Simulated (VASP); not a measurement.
# Ge in VASP: single point with r2SCAN

Aim: the single point of Ge with r2SCAN.

All numbers are computed with VASP 6.6.1; they aren't measurements. Logs are shortened: lines on timing, memory, paths and dates and some standing lists are left out, and cuts for length are marked.

**1. The cell of the first run**

The cell holds a sheet with vacuum, 2 atoms: a = 3.977 Å, b = 3.977 Å, c = 16.661 Å, α = 90.00°, β = 90.00°, γ = 120.00°.

**2. Single point, r2SCAN**

POSCAR

```
Ge
1.0
    3.9769175953      0.0000000000      0.0000000000
   -1.9884587976      3.4441116663      0.0000000000
    0.0000000000      0.0000000000     16.6610099050
Ge
2
Direct
    0.3333333333      0.6666666667      0.4801629700
    0.6666666667      0.3333333333      0.5198370300
```

INCAR.step1

```
SYSTEM = Ge
PREC = Accurate
ENCUT = 450
ISMEAR = 0
SIGMA = 0.03
LREAL = .FALSE.
LASPH = .TRUE.
NELM = 120
LDIPOL = .TRUE.
IDIPOL = 3
DIPOL = 0.5 0.5 0.500
NBANDS = 21
GGA = PE
ALGO = Normal
EDIFF = 1E-5
LWAVE = .TRUE.
LCHARG = .FALSE.
GGA_COMPAT = .FALSE.
NELMDL = -8
```

INCAR.step2

```
SYSTEM = Ge
PREC = Accurate
ENCUT = 450
EDIFF = 1E-6
ISMEAR = 0
SIGMA = 0.03
LREAL = .FALSE.
LASPH = .TRUE.
NELM = 120
ALGO = Normal
ISIF = 2
LWAVE = .FALSE.
LCHARG = .FALSE.
LDIPOL = .TRUE.
IDIPOL = 3
DIPOL = 0.5 0.5 0.500
METAGGA = R2SCAN
LMIXTAU = .TRUE.
NBANDS = 21
ISTART = 1
GGA_COMPAT = .FALSE.
```

KPOINTS

```
regular mesh
0
G
  12 12 1
  0 0 0
```

Potentials or basis: VASP PAW PBE potentials, release 64 (Ge_d).

Started as:

```console
> cat potpaw_PBE.64/Ge_d/POTCAR > POTCAR
> cp INCAR.step1 INCAR
> mpirun -np 1 vasp_std > vasp.out
> cp INCAR.step2 INCAR
> mpirun -np 1 vasp_std > vasp.out
```

OUTCAR:

```text
SYSTEM = Ge
   PREC = Accurate
   ENCUT = 450
   EDIFF = 1E-6
   ISMEAR = 0
   LREAL = .FALSE.
   LASPH = .TRUE.
   NELM = 120
   ISIF = 2
   METAGGA = R2SCAN
   ISTART = 1

 ion  position               nearest neighbor table
   1  0.333  0.667  0.480-   2 2.39   2 2.39   2 2.39
   2  0.667  0.333  0.520-   1 2.39   1 2.39   1 2.39

  LATTYP: Found a hexagonal cell.
 ALAT       =     3.9769175953
 C/A-ratio  =     4.1894279944

  Lattice vectors:

 A1 = (   3.9769175953,   0.0000000000,   0.0000000000)
 A2 = (  -1.9884587976,   3.4441116663,   0.0000000000)
 A3 = (   0.0000000000,   0.0000000000,  16.6610099050)

Analysis of symmetry for initial positions (statically):
=====================================================================
 Subroutine PRICEL returns:
 Original cell was already a primitive cell.

 Routine SETGRP: Setting up the symmetry group for a
 hexagonal supercell.

 Subroutine GETGRP returns: Found 12 space group operations
 (whereof 12 operations were pure point group operations)
 out of a pool of 24 trial point group operations.

The static configuration has the point symmetry D_3d.

Analysis of symmetry for dynamics (positions and initial velocities):
=====================================================================
 Subroutine PRICEL returns:
 Original cell was already a primitive cell.

 Routine SETGRP: Setting up the symmetry group for a
 hexagonal supercell.

 Subroutine GETGRP returns: Found 12 space group operations
 (whereof 12 operations were pure point group operations)
 out of a pool of 24 trial point group operations.

The dynamic configuration has the point symmetry D_3d.

 Subroutine INISYM returns: Found 12 space group operations
 (whereof 12 operations are pure point group operations),
 and found     1 'primitive' translations

----------------------------------------------------------------------------------------

                                     Primitive cell

  volume of cell :     228.2050

  direct lattice vectors                    reciprocal lattice vectors
     3.976917595  0.000000000  0.000000000     0.251451024  0.145175316  0.000000000
    -1.988458798  3.444111666  0.000000000     0.000000000  0.290350632  0.000000000
     0.000000000  0.000000000 16.661009905     0.000000000  0.000000000  0.060020371

  length of vectors
     3.976917595  3.976917595 16.661009905     0.290350632  0.290350632  0.060020371

  position of ions in fractional coordinates (direct lattice)
     0.333333333  0.666666667  0.480162970
     0.666666667  0.333333333  0.519837030

  ion indices of the primitive-cell ions
   primitive index   ion index
                 1           1
                 2           2

----------------------------------------------------------------------------------------

 KPOINTS: regular mesh

Automatic generation of k-mesh.
 Grid dimensions read from file:
 generate k-points for:   12   12    1

 Generating k-lattice:

  Cartesian coordinates                     Fractional coordinates (reciprocal lattice)
     0.020954252  0.012097943  0.000000000     0.083333333  0.000000000  0.000000000
     0.000000000  0.024195886  0.000000000     0.000000000  0.083333333  0.000000000
     0.000000000  0.000000000  0.060020371     0.000000000  0.000000000  1.000000000

  Length of vectors
     0.024195886  0.024195886  0.060020371

  Shift w.r.t. Gamma in fractional coordinates (k-lattice)
     0.000000000  0.000000000  0.000000000

 Subroutine IBZKPT returns following result:
 ===========================================

 Found     19 irreducible k-points:

 Following reciprocal coordinates:
            Coordinates               Weight
  0.000000  0.000000  0.000000      1.000000
  0.083333  0.000000  0.000000      6.000000
  0.166667 -0.000000  0.000000      6.000000
  0.250000 -0.000000  0.000000      6.000000
  0.333333 -0.000000  0.000000      6.000000
  0.416667  0.000000  0.000000      6.000000
[... 11 lines left out ...]
  0.333333  0.250000  0.000000     12.000000
  0.333333  0.333333  0.000000      2.000000
   k-points           NKPTS =     19   k-points in BZ     NKDIM =     19   number of bands    NBANDS=     21
   number of dos      NEDOS =    301   number of ions     NIONS =      2
   total plane-waves  NPLWV =  94080
   dimension x,y,z NGX =    28 NGY =   28 NGZ =  120
   dimension x,y,z NGXF=    56 NGYF=   56 NGZF=  240
   ions per type =               2
   NGX,Y,Z   is equivalent  to a cutoff of  11.70, 11.70, 11.97 a.u.
   NGXF,Y,Z  is equivalent  to a cutoff of  23.41, 23.41, 23.95 a.u.
 SYSTEM =  Ge
   PREC   = accura    normal or accurate (medium, high low for compatibility)
   ISTART =      1    job   : 0-new  1-cont  2-samecut
   ICHARG =      0    charge: 1-file 2-atom 10-const
   ISPIN  =      1    spin polarized calculation?
   LNONCOLLINEAR =      F non collinear calculations
   LSORBIT =      F    spin-orbit coupling
   LASPH  =      T    aspherical Exc in radial PAW
   ENCUT  =  450.0 eV  33.07 Ry    5.75 a.u.   6.88  6.88 28.82*2*pi/ulx,y,z
   NELM   =    120;   NELMIN=  2; NELMDL=  0     # of ELM steps
   EDIFF  = 0.1E-05   stopping-criterion for ELM
   LREAL  =      F    real-space projection
[... 7 lines left out ...]
   TEBEG  =    0.0;   TEEND  =   0.0 temperature during run
   PSTRESS=    0.0 pullay stress
   NELECT =      28.0000    total number of electrons
   NUPDOWN=      -1.0000    fix difference up-down
   EMIN   =  10.00;   EMAX   =-10.00  energy-range for DOS
   EFERMI =   0.00;   METHOD = LEGACY
   ISMEAR =     0;   SIGMA  =   0.03  broadening in eV -4-tet -1-fermi 0-gaus
   EFERMI_NEDOS =   21; number of points for ismear=-14 and -15
   IALGO  =     38    algorithm
   IMIX   =      4    mixing-type and parameters
     AMIX     =   0.40;   BMIX     =  1.00
     AMIX_MAG =   1.60;   BMIX_MAG =  1.00
  volume/ion in A,a.u.               =     114.10       770.00
  Fermi-wavevector in a.u.,A,eV,Ry     =   0.813490  1.537274  9.003883  0.661767
  Thomas-Fermi vector in A             =   1.923225
   LORBIT       =      0    0 simple, 1 ext, 2 COOP (PROOUT), +10 PAW based schemes
   METAGGA = R2SCAN    functional components
   LHFCALC =     F    Hartree Fock is set to
   AEXX    =    0.0000 exact exchange contribution
   IVDW    =     0    specifies the selected vdW correction
   LEPSILON=     F    determine dielectric tensor
   LRPA    =     F    only Hartree local field effects (RPA)
 non-spin polarized calculation
 Gauss-broadening in eV      SIGMA  =   0.03
  energy-cutoff  :      450.00
  volume of cell :      228.20
 maximum number of plane-waves:      4982
 NGX is ok and might be reduce to    28

 number of electron      27.9999988 magnetization

 dipolmoment           0.000000      0.000000     -0.000000 electrons x Angstroem

 Free energy of the ion-electron system (eV)
  ---------------------------------------------------
  ext. energy  EPLUGINS =         0.00000000
  ---------------------------------------------------
  free energy    TOTEN  =       -26.59236070 eV

  energy without entropy =      -26.59189054  energy(sigma->0) =      -26.59212562

 E-fermi :  -2.8098     XC(G=0):  -2.7878

 val. band max:       -2.8097609696   @ k =   0.3333   0.3333   0.0000
 cond. band min:      -2.8097607753   @ k =   0.3333   0.3333   0.0000
 fundamental gap:      0.0000001943
 Fermi energy:        -2.8097608725

 k-point     1 :       0.0000    0.0000    0.0000
  band No.  band energies     occupation
      1     -28.0433      2.00000
      2     -28.0433      2.00000
      3     -27.9833      2.00000
      4     -27.9833      2.00000
      5     -27.9761      2.00000
      6     -27.8884      2.00000
[... 13 lines left out ...]
     20       2.0468      0.00000
     21       3.4108      0.00000

 k-point     2 :       0.0833    0.0000    0.0000
  band No.  band energies     occupation
      1     -28.0479      2.00000
      2     -28.0472      2.00000
      3     -27.9900      2.00000
      4     -27.9781      2.00000
      5     -27.9662      2.00000
      6     -27.8842      2.00000
[... 13 lines left out ...]
     20       2.1340      0.00000
     21       3.3946      0.00000

 k-point     3 :       0.1667   -0.0000    0.0000
  band No.  band energies     occupation
      1     -28.0568      2.00000
      2     -28.0554      2.00000
      3     -27.9996      2.00000
      4     -27.9667      2.00000
      5     -27.9520      2.00000
      6     -27.8723      2.00000
[... 13 lines left out ...]
     20       2.5261      0.00000
     21       3.3168      0.00000

 k-point     4 :       0.2500   -0.0000    0.0000
  band No.  band energies     occupation
      1     -28.0636      2.00000
      2     -28.0630      2.00000
      3     -28.0107      2.00000
      4     -27.9553      2.00000
      5     -27.9418      2.00000
      6     -27.8559      2.00000
[... 13 lines left out ...]
     20       3.5439      0.00000
     21       3.8429      0.00000

 k-point     5 :       0.3333   -0.0000    0.0000
  band No.  band energies     occupation
      1     -28.0683      2.00000
      2     -28.0656      2.00000
      3     -28.0228      2.00000
      4     -27.9473      2.00000
      5     -27.9382      2.00000
      6     -27.8433      2.00000
[... 13 lines left out ...]
     20       4.3657      0.00000
     21       4.9564      0.00000

 k-point     6 :       0.4167    0.0000    0.0000
  band No.  band energies     occupation
      1     -28.0713      2.00000
      2     -28.0629      2.00000
      3     -28.0342      2.00000
      4     -27.9432      2.00000
      5     -27.9386      2.00000
      6     -27.8410      2.00000
[... 13 lines left out ...]
     20       4.7033      0.00000
     21       4.8636      0.00000

 k-point     7 :       0.5000   -0.0000    0.0000
  band No.  band energies     occupation
      1     -28.0722      2.00000
      2     -28.0599      2.00000
      3     -28.0402      2.00000
      4     -27.9421      2.00000
      5     -27.9394      2.00000
      6     -27.8411      2.00000
[... 13 lines left out ...]
     20       4.8998      0.00000
     21       5.1906      0.00000
[... 171 lines left out ...]
      1     -28.0896      2.00000
      2     -28.0533      2.00000
      3     -28.0360      2.00000
      4     -27.9429      2.00000
      5     -27.9073      2.00000
      6     -27.8518      2.00000
[... 13 lines left out ...]
     20       4.5893      0.00000
     21       4.9910      0.00000

 k-point    16 :       0.4167    0.1667    0.0000
  band No.  band energies     occupation
      1     -28.0917      2.00000
      2     -28.0501      2.00000
      3     -28.0409      2.00000
      4     -27.9389      2.00000
      5     -27.9106      2.00000
      6     -27.8471      2.00000
[... 13 lines left out ...]
     20       5.4501      0.00000
     21       5.4858      0.00000

 k-point    17 :       0.2500    0.2500    0.0000
  band No.  band energies     occupation
      1     -28.0934      2.00000
      2     -28.0527      2.00000
      3     -28.0349      2.00000
      4     -27.9432      2.00000
      5     -27.8867      2.00000
      6     -27.8665      2.00000
[... 13 lines left out ...]
     20       4.5057      0.00000
     21       4.5355      0.00000

 k-point    18 :       0.3333    0.2500    0.0000
  band No.  band energies     occupation
      1     -28.0991      2.00000
      2     -28.0482      2.00000
      3     -28.0408      2.00000
      4     -27.9369      2.00000
      5     -27.8839      2.00000
      6     -27.8594      2.00000
[... 13 lines left out ...]
     20       4.9773      0.00000
     21       5.3630      0.00000

 k-point    19 :       0.3333    0.3333    0.0000
  band No.  band energies     occupation
      1     -28.1026      2.00000
      2     -28.0444      2.00000
      3     -28.0444      2.00000
      4     -27.9343      2.00000
      5     -27.8647      2.00000
      6     -27.8647      2.00000
[... 13 lines left out ...]
     20       4.7168      0.00000
     21       4.8632      0.00000

------------------------ aborting loop because EDIFF is reached ----------------------------------------

 vacuum level on the upper side and lower side of the slab       (xc-potential included)        -0.028        -0.028

  FORCE on cell =-STRESS in cart. coord.  units (eV):
  Direction    XX          YY          ZZ          XY          YZ          ZX
  --------------------------------------------------------------------------------------
  -------------------------------------------------------------------------------------
  Total        0.0576206      0.0576206     -0.1594526      0.0000000      0.0000000      0.0000000
  in kB        0.4045418      0.4045418     -1.1194816      0.0000000      0.0000000      0.0000000
  external PRESSURE =      -0.1034660 kB  Pullay stress =       0.0000000 kB

 VOLUME and BASIS-vectors are now :
 -----------------------------------------------------------------------------
  energy-cutoff  :      450.00
  volume of cell :      228.20
      direct lattice vectors                 reciprocal lattice vectors
     3.976917595  0.000000000  0.000000000     0.251451024  0.145175316  0.000000000
    -1.988458798  3.444111666  0.000000000     0.000000000  0.290350632  0.000000000
     0.000000000  0.000000000 16.661009905     0.000000000  0.000000000  0.060020371

 POSITION                                       TOTAL-FORCE (eV/Angst)
 -----------------------------------------------------------------------------------
     -0.00000      2.29607      8.00000        -0.000000      0.000000      0.083312
      1.98846      1.14804      8.66101         0.000000      0.000000     -0.083312
 -----------------------------------------------------------------------------------
    total drift:                                0.000000      0.000000      0.000000

  FREE ENERGIE OF THE ION-ELECTRON SYSTEM (eV)
  ---------------------------------------------------
  free  energy   TOTEN  =       -26.5923607019 eV

  energy  without entropy=      -26.5918905439  energy(sigma->0) =      -26.59212562

 vacuum level on the upper side and lower side of the slab         1.788         1.788
```

Wall time 5.2 min (1 thread of Intel Xeon 8481C, shared host); peak memory 0.34 GiB.

What came out:

```
Free energy            : -26.5924 eV
Largest force          : 0.083 eV/Å
Band gap on the k mesh : zero (filled and empty bands touch)
```

Forces on the atoms (eV/Å):
```
Ge   0.000  0.000  0.083
Ge   0.000  0.000 -0.083
```

Levels at points of the mesh, in eV from the Fermi level:
```csv
k point,band 11,band 12,band 13,band 14,band 15,band 16,band 17,band 18
"(0.00, 0.00, 0.00)",-12.02,-3.68,-0.52,-0.52,1.07,2.63,4.20,4.20
"(0.50, 0.00, 0.00)",-9.77,-7.81,-2.22,-1.23,0.76,1.94,6.03,6.95
```

Caveat: the PAW data sets were made with another functional, which shifts forces and pressure a little.
